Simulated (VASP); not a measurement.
# EuNbTe4 (I422) in VASP: single point with PBE

Aim: the single point of EuNbTe4 with PBE.

All numbers are computed with VASP 6.6.1; they aren't measurements. Logs are shortened: lines on timing, memory, paths and dates and some standing lists are left out, and cuts for length are marked.

## Step 1: The cell of the first run

It takes space group I422 (No. 97, tetragonal). The conventional cell has a = 7.273 Å, b = 7.273 Å, c = 6.011 Å, α = 90.00°, β = 90.00°, γ = 90.00°. Eu (site symmetry 422) has 2 Nb at 3.01 Å and 8 Te at 3.11 Å within 4.0 Å. Within 4.0 Å of Nb (site symmetry 422) lie 2 Eu at 3.01 Å and 8 Te at 3.11 Å. Te (site symmetry 2) has 2 Nb at 3.11 Å and 2 Eu at 3.11 Å and 11 Te at 3.37 to 3.85 Å within 4.1 Å.

## Step 2: Single point, PBE, collinear spin, ferromagnetic start

INCAR

```
SYSTEM = EuNbTe4
  PREC = Accurate
  ENCUT = 520
  EDIFF = 1E-6
  ISMEAR = 0
  SIGMA = 0.1
  LREAL = .FALSE.
  LASPH = .TRUE.
  NELM = 150
  ALGO = Normal
  ISIF = 2
  LWAVE = .FALSE.
  LCHARG = .FALSE.
  ISPIN = 2
  MAGMOM = 7 0 0 0 0 0
  LORBIT = 11
  LMAXMIX = 6
  GGA = PE
  NBANDS = 40
```

KPOINTS

```
Automatic mesh
0
G
  4 4 4
  0 0 0
```

POSCAR

```
EuNbTe4
1.0
   -3.6366825600      3.6366825600      3.0054283500
    3.6366825600     -3.6366825600      3.0054283500
    3.6366825600      3.6366825600     -3.0054283500
Eu Nb Te
1 1 4
Direct
    0.5000000000      0.5000000000      0.0000000000
    0.0000000000      0.0000000000      0.0000000000
    0.9139924900      0.4139924900      0.8279849900
    0.5860075100      0.0860075100      0.1720150100
    0.0860075100      0.9139924900      0.5000000000
    0.4139924900      0.5860075100      0.5000000000
```

Potentials or basis: VASP PAW PBE potentials, release 64 (Eu, Nb_sv, Te).

Run with:

```bash
$ cat potpaw_PBE.64/Eu/POTCAR potpaw_PBE.64/Nb_sv/POTCAR potpaw_PBE.64/Te/POTCAR > POTCAR
$ mpirun -np 1 vasp_std > vasp.out
```

OUTCAR:

```text
SYSTEM = EuNbTe4
   PREC = Accurate
   ENCUT = 520
   EDIFF = 1E-6
   ISMEAR = 0
   LREAL = .FALSE.
   LASPH = .TRUE.
   NELM = 150
   ISIF = 2
   ISPIN = 2
   LORBIT = 11
   GGA = PE

 ion  position               nearest neighbor table
   1  0.500  0.500  0.000-   2 3.01   2 3.01   4 3.11   3 3.11   3 3.11   4 3.11   5 3.11   5 3.11
                             6 3.11   6 3.11
   2  0.000  0.000  0.000-   1 3.01   1 3.01   4 3.11   3 3.11   3 3.11   4 3.11   6 3.11   6 3.11
                             5 3.11   5 3.11
   3  0.914  0.414  0.828-   1 3.11   2 3.11   1 3.11   2 3.11   4 3.37   4 3.49   4 3.49
   4  0.586  0.086  0.172-   1 3.11   2 3.11   1 3.11   2 3.11   3 3.37   3 3.49   3 3.49
   5  0.086  0.914  0.500-   1 3.11   1 3.11   2 3.11   2 3.11   6 3.37   6 3.49   6 3.49
   6  0.414  0.586  0.500-   2 3.11   2 3.11   1 3.11   1 3.11   5 3.37   5 3.49   5 3.49

  LATTYP: Found a body centered tetragonal cell.
 ALAT       =     7.2733651200
 C/A-ratio  =     0.8264203159

  Lattice vectors:

 A1 = (  -3.6366825600,   3.6366825600,   3.0054283500)
 A2 = (   3.6366825600,  -3.6366825600,   3.0054283500)
 A3 = (   3.6366825600,   3.6366825600,  -3.0054283500)

Analysis of symmetry for initial positions (statically):
=====================================================================
 Subroutine PRICEL returns:
 Original cell was already a primitive cell.

 Routine SETGRP: Setting up the symmetry group for a
 body centered tetragonal supercell.

 Subroutine GETGRP returns: Found  8 space group operations
 (whereof  8 operations were pure point group operations)
 out of a pool of 16 trial point group operations.

The static configuration has the point symmetry D_4 .

Analysis of symmetry for dynamics (positions and initial velocities):
=====================================================================
 Subroutine PRICEL returns:
 Original cell was already a primitive cell.

 Routine SETGRP: Setting up the symmetry group for a
 body centered tetragonal supercell.

 Subroutine GETGRP returns: Found  8 space group operations
 (whereof  8 operations were pure point group operations)
 out of a pool of 16 trial point group operations.

The dynamic configuration has the point symmetry D_4 .

Analysis of structural, dynamic, and magnetic symmetry:
=====================================================================
 Subroutine PRICEL returns:
 Original cell was already a primitive cell.

 Routine SETGRP: Setting up the symmetry group for a
 body centered tetragonal supercell.

 Subroutine GETGRP returns: Found  8 space group operations
 (whereof  8 operations were pure point group operations)
 out of a pool of 16 trial point group operations.

The overall configuration has the point symmetry D_4 .

 Subroutine INISYM returns: Found  8 space group operations
 (whereof  8 operations are pure point group operations),
 and found     1 'primitive' translations

----------------------------------------------------------------------------------------

                                     Primitive cell

  volume of cell :     158.9927

  direct lattice vectors                    reciprocal lattice vectors
    -3.636682560  3.636682560  3.005428350     0.000000000  0.137487942  0.166365636
     3.636682560 -3.636682560  3.005428350     0.137487942  0.000000000  0.166365636
     3.636682560  3.636682560 -3.005428350     0.137487942  0.137487942  0.000000000

  length of vectors
     5.956804483  5.956804483  5.956804483     0.215825066  0.215825066  0.194437312

  position of ions in fractional coordinates (direct lattice)
     0.500000000  0.500000000  0.000000000
     0.000000000  0.000000000  0.000000000
     0.913992490  0.413992490  0.827984990
     0.586007510  0.086007510  0.172015010
     0.086007510  0.913992490  0.500000000
     0.413992490  0.586007510  0.500000000

  ion indices of the primitive-cell ions
   primitive index   ion index
                 1           1
                 2           2
                 3           3
                 4           4
                 5           5
                 6           6

----------------------------------------------------------------------------------------

 KPOINTS: Automatic mesh

Automatic generation of k-mesh.
 Grid dimensions read from file:
 generate k-points for:    4    4    4

 Generating k-lattice:

  Cartesian coordinates                     Fractional coordinates (reciprocal lattice)
     0.000000000  0.034371985  0.041591409     0.250000000  0.000000000 -0.000000000
     0.034371985  0.000000000  0.041591409     0.000000000  0.250000000 -0.000000000
     0.034371985  0.034371985  0.000000000     0.000000000  0.000000000  0.250000000

  Length of vectors
     0.053956266  0.053956266  0.048609328

  Shift w.r.t. Gamma in fractional coordinates (k-lattice)
     0.000000000  0.000000000  0.000000000

 Subroutine IBZKPT returns following result:
 ===========================================

 Found     13 irreducible k-points:

 Following reciprocal coordinates:
            Coordinates               Weight
  0.000000  0.000000  0.000000      1.000000
  0.250000  0.000000  0.000000      8.000000
  0.500000  0.000000  0.000000      4.000000
  0.250000  0.250000  0.000000      8.000000
  0.500000  0.250000  0.000000     16.000000
 -0.250000  0.250000  0.000000      4.000000
  0.500000  0.500000  0.000000      2.000000
  0.250000  0.250000  0.250000      2.000000
 -0.250000  0.250000  0.250000      4.000000
  0.500000  0.500000  0.250000      4.000000
 -0.250000  0.500000  0.250000      8.000000
 -0.250000 -0.250000  0.250000      2.000000
  0.500000  0.500000  0.500000      1.000000
   k-points           NKPTS =     13   k-points in BZ     NKDIM =     13   number of bands    NBANDS=     40
   number of dos      NEDOS =    301   number of ions     NIONS =      6
   total plane-waves  NPLWV = 110592
   dimension x,y,z NGX =    48 NGY =   48 NGZ =   48
   dimension x,y,z NGXF=    96 NGYF=   96 NGZF=   96
   ions per type =               1   1   4
   NGX,Y,Z   is equivalent  to a cutoff of  13.40, 13.40, 13.40 a.u.
   NGXF,Y,Z  is equivalent  to a cutoff of  26.79, 26.79, 26.79 a.u.
 SYSTEM =  EuNbTe4
   PREC   = accura    normal or accurate (medium, high low for compatibility)
   ISTART =      0    job   : 0-new  1-cont  2-samecut
   ICHARG =      2    charge: 1-file 2-atom 10-const
   ISPIN  =      2    spin polarized calculation?
   LNONCOLLINEAR =      F non collinear calculations
   LSORBIT =      F    spin-orbit coupling
   LASPH  =      T    aspherical Exc in radial PAW
   ENCUT  =  520.0 eV  38.22 Ry    6.18 a.u.  11.08 11.08 11.08*2*pi/ulx,y,z
   NELM   =    150;   NELMIN=  2; NELMDL= -5     # of ELM steps
   EDIFF  = 0.1E-05   stopping-criterion for ELM
   LREAL  =      F    real-space projection
   EDIFFG = 0.1E-04   stopping-criterion for IOM
   NSW    =      0    number of steps for IOM
   IBRION =     -1    ionic relax: 0-MD 1-quasi-New 2-CG
   NFREE  =      0    steps in history (QN), initial steepest desc. (CG)
   ISIF   =      2    stress and relaxation
   ISYM   =      2    0-nonsym 1-usesym 2-fastsym
   POTIM  = 0.5000    time-step for ionic-motion
   TEBEG  =    0.0;   TEEND  =   0.0 temperature during run
   PSTRESS=    0.0 pullay stress
   NELECT =      54.0000    total number of electrons
   NUPDOWN=      -1.0000    fix difference up-down
   EMIN   =  10.00;   EMAX   =-10.00  energy-range for DOS
   EFERMI =   0.00;   METHOD = LEGACY
   ISMEAR =     0;   SIGMA  =   0.10  broadening in eV -4-tet -1-fermi 0-gaus
   EFERMI_NEDOS =   21; number of points for ismear=-14 and -15
   IALGO  =     38    algorithm
   IMIX   =      4    mixing-type and parameters
     AMIX     =   0.40;   BMIX     =  1.00
     AMIX_MAG =   1.60;   BMIX_MAG =  1.00
  volume/ion in A,a.u.               =      26.50       178.82
  Fermi-wavevector in a.u.,A,eV,Ry     =   1.142213  2.158469 17.750843  1.304650
  Thomas-Fermi vector in A             =   2.278911
   LORBIT       =     11    0 simple, 1 ext, 2 COOP (PROOUT), +10 PAW based schemes
   GGA     = PE    functional components
   LHFCALC =     F    Hartree Fock is set to
   AEXX    =    0.0000 exact exchange contribution
   IVDW    =     0    specifies the selected vdW correction
   LEPSILON=     F    determine dielectric tensor
   LRPA    =     F    only Hartree local field effects (RPA)
 spin polarized calculation
 Gauss-broadening in eV      SIGMA  =   0.10
  energy-cutoff  :      520.00
  volume of cell :      158.99
 maximum number of plane-waves:      4312
 NGX is ok and might be reduce to    48
   NGX = 23   NGY = 23   NGZ = 23

 number of electron      54.0000001 magnetization       6.0668849

 Free energy of the ion-electron system (eV)
  ---------------------------------------------------
  ext. energy  EPLUGINS =         0.00000000
  ---------------------------------------------------
  free energy    TOTEN  =       -36.20332454 eV

  energy without entropy =      -36.18032298  energy(sigma->0) =      -36.19182376

 E-fermi :   7.4603     XC(G=0): -10.4256

 val. band max:        7.4464206424   @ k =   0.5000   0.5000   0.0000
 cond. band min:       7.4822423538   @ k =   0.5000   0.0000   0.0000
 fundamental gap:      0.0358217114
 Fermi energy:         7.4603474489

 spin component 1

 k-point     1 :       0.0000    0.0000    0.0000
  band No.  band energies     occupation
      1     -48.0572      1.00000
      2     -33.5149      1.00000
      3     -24.1729      1.00000
      4     -24.1729      1.00000
      5     -23.9727      1.00000
      6     -12.3162      1.00000
[... 31 lines left out ...]
     38      12.0191      0.00000
     39      12.0191      0.00000

 k-point     2 :       0.2500    0.0000    0.0000
  band No.  band energies     occupation
      1     -48.0571      1.00000
      2     -33.5160      1.00000
      3     -24.1730      1.00000
      4     -24.1729      1.00000
      5     -23.9649      1.00000
      6     -12.3595      1.00000
[... 454 lines left out ...]
 k-point    13 :       0.5000    0.5000    0.5000
  band No.  band energies     occupation
      1     -48.0572      1.00000
      2     -33.5149      1.00000
      3     -24.1735      1.00000
      4     -24.1735      1.00000
      5     -23.9730      1.00000
      6     -12.3388      1.00000
[... 31 lines left out ...]
     38      11.6720      0.00000
     39      11.9653      0.00000
 Fermi energy:         7.4603474489

 spin component 2

 k-point     1 :       0.0000    0.0000    0.0000
  band No.  band energies     occupation
      1     -48.1483      1.00000
      2     -30.5790      1.00000
      3     -24.2817      1.00000
      4     -24.2817      1.00000
      5     -24.0655      1.00000
      6     -10.2727      1.00000
[... 31 lines left out ...]
     38      12.6692      0.00000
     39      12.6700      0.00000

 k-point     2 :       0.2500    0.0000    0.0000
  band No.  band energies     occupation
      1     -48.1483      1.00000
      2     -30.5810      1.00000
      3     -24.2819      1.00000
      4     -24.2818      1.00000
      5     -24.0573      1.00000
      6     -10.3330      1.00000
[... 454 lines left out ...]
 k-point    13 :       0.5000    0.5000    0.5000
  band No.  band energies     occupation
      1     -48.1484      1.00000
      2     -30.5789      1.00000
      3     -24.2823      1.00000
      4     -24.2823      1.00000
      5     -24.0658      1.00000
      6     -10.3113      1.00000
[... 31 lines left out ...]
     38      11.8305      0.00000
     39      12.5561      0.00000
 [bands above 39 left out]

------------------------ aborting loop because EDIFF is reached ----------------------------------------

  FORCE on cell =-STRESS in cart. coord.  units (eV):
  Direction    XX          YY          ZZ          XY          YZ          ZX
  --------------------------------------------------------------------------------------
  -------------------------------------------------------------------------------------
  Total       -2.0631192     -2.0631192      6.4065325      0.0000000     -0.0000000      0.0000000
  in kB      -20.7901561    -20.7901561     64.5589501      0.0000000     -0.0000000      0.0000000
  external PRESSURE =       7.6595460 kB  Pullay stress =       0.0000000 kB

 VOLUME and BASIS-vectors are now :
 -----------------------------------------------------------------------------
  energy-cutoff  :      520.00
  volume of cell :      158.99
      direct lattice vectors                 reciprocal lattice vectors
    -3.636682560  3.636682560  3.005428350     0.000000000  0.137487942  0.166365636
     3.636682560 -3.636682560  3.005428350     0.137487942  0.000000000  0.166365636
     3.636682560  3.636682560 -3.005428350     0.137487942  0.137487942  0.000000000

 POSITION                                       TOTAL-FORCE (eV/Angst)
 -----------------------------------------------------------------------------------
      0.00000      0.00000      3.00543         0.000000      0.000000      0.000000
      0.00000      0.00000      0.00000         0.000000     -0.000000      0.000000
      1.19278      4.82946      1.50271        -0.270755     -0.270755      0.000000
     -1.19278      2.44391      1.50271         0.270755      0.270755     -0.000000
      4.82946     -1.19278      1.50271        -0.270755      0.270755     -0.000000
      2.44391      1.19278      1.50271         0.270755     -0.270755      0.000000
 -----------------------------------------------------------------------------------
    total drift:                                0.000001     -0.000001     -0.000000

  FREE ENERGIE OF THE ION-ELECTRON SYSTEM (eV)
  ---------------------------------------------------
  free  energy   TOTEN  =       -36.2033245362 eV

  energy  without entropy=      -36.1803229810  energy(sigma->0) =      -36.19182376

 total charge

# of ion       s       p       d       f       tot
--------------------------------------------------
    1        2.050   5.734   0.636   6.440  14.860
    2        2.136   5.948   2.446   0.000  10.529
    3        1.390   1.919   0.039   0.000   3.348
    4        1.390   1.919   0.039   0.000   3.348
    5        1.390   1.919   0.039   0.000   3.348
    6        1.390   1.919   0.039   0.000   3.348
--------------------------------------------------
tot          9.747  19.356   3.238   6.440  38.781

 magnetization (x)

# of ion       s       p       d       f       tot
--------------------------------------------------
    1       -0.009  -0.104   0.096   6.359   6.342
    2        0.001  -0.000  -0.130   0.000  -0.129
    3       -0.005  -0.056  -0.000   0.000  -0.061
    4       -0.005  -0.056  -0.000   0.000  -0.061
    5       -0.005  -0.056  -0.000   0.000  -0.061
    6       -0.005  -0.056  -0.000   0.000  -0.061
--------------------------------------------------
tot         -0.027  -0.329  -0.034   6.359   5.969
```

It took 9.3 min on 1 thread of AMD EPYC 7R43 (Zen 3), shared host; peak memory 0.44 GiB.

Results:

| Item | Value |
| --- | --- |
| Free energy | -36.2033 eV |
| Pressure | 0.8 GPa |
| Largest force | 0.383 eV/Å |
| Net moment | 6.07 μB per cell |
| Site moments | Eu +6.34; Nb -0.13; Te -0.06 μB |
| Valence electrons inside the program's atomic spheres | Eu 14.86; Nb 10.53; Te 3.35 |

Forces on the atoms (eV/Å):
```
Eu   0.000  0.000  0.000
Nb   0.000  0.000  0.000
Te  -0.271 -0.271  0.000
Te   0.271  0.271  0.000
Te  -0.271  0.271  0.000
Te   0.271 -0.271  0.000
```

Levels at points of the mesh, in eV from the Fermi level:
Spin up:
```
           k point  band 26  band 27  band 28  band 29  band 30  band 31  band 32  band 33  band 34  band 35
(0.00, 0.00, 0.00)    -0.52    -0.47    -0.47    -0.46     0.28     0.28     0.64     0.69     1.43     1.43
(0.50, 0.00, 0.00)    -0.49    -0.48    -0.45    -0.38    -0.05     0.02     0.82     1.05     1.05     1.67
(0.50, 0.50, 0.00)    -0.56    -0.47    -0.47    -0.42    -0.39     0.29     0.71     0.83     0.88     1.67
(0.50, 0.50, 0.50)    -0.47    -0.47    -0.36    -0.08    -0.08     0.06     0.28     0.28     1.82     1.82
```
Spin down:
| k point | band 20 | band 21 | band 22 | band 23 | band 24 | band 25 | band 26 | band 27 | band 28 | band 29 |
| --- | --- | --- | --- | --- | --- | --- | --- | --- | --- | --- |
| (0.00, 0.00, 0.00) | -2.33 | -2.23 | -1.14 | 0.14 | 0.14 | 0.59 | 0.79 | 1.30 | 1.30 | 1.54 |
| (0.50, 0.00, 0.00) | -1.58 | -1.21 | -0.87 | -0.46 | -0.31 | 0.50 | 0.87 | 0.92 | 1.39 | 1.94 |
| (0.50, 0.50, 0.00) | -2.30 | -1.34 | -0.99 | -0.91 | -0.01 | 0.47 | 0.61 | 0.87 | 1.59 | 2.61 |
| (0.50, 0.50, 0.50) | -0.81 | -0.75 | -0.20 | -0.20 | -0.09 | -0.09 | -0.07 | 1.65 | 1.65 | 2.14 |

Caveat: spin-orbit coupling is left out, which moves the levels of the heavy elements; a cell with one magnetic atom can't hold antiferromagnetic order, which such compounds often take; without U or exact exchange the f levels are misplaced, which can close gaps and shift moments and volumes. The state reached can hang on the start; a lower one may exist.
